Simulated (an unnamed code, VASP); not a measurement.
SnO2 in VASP and in the unnamed code

```xyz
6
Lattice="3.2306 0.0000 0.0000 -1.6153 2.7978 0.0000 0.0000 0.0000 10.7906" Properties=species:S:1:pos:R:3 pbc="T T T"
Sn    0.0000    0.0000    5.3953
Sn    0.0000    0.0000    0.0000
O     1.6153    0.9326    4.3795
O     0.0000    1.8652    6.4111
O     0.0000    1.8652    9.7747
O     1.6153    0.9326    1.0158
```

Alike in both runs: task single point; functional LDA; k mesh 8 × 8 × 3; no spin polarisation.

```csv
,VASP,unnamed code
version,VASP 6.6.1,unnamed code
potentials or method,"VASP PAW LDA potentials, release 64 (Sn_d, O), cutoff 600 eV","plane waves, PAW"
occupations,"gaussian, width 0.01 eV",fixed
valence electrons in the cell,52,52
```

|  | VASP | unnamed code | unnamed code less VASP |
| --- | --- | --- | --- |
| pressure (GPa) | -7.3 | -7.8 | -0.55 |
| traceless stress, the component that is largest in VASP (GPa) | 2.45 | 2.87 | +0.418 |

LDA's correlation is that of Perdew and Zunger in VASP and of Perdew and Wang (1992) in the unnamed code.
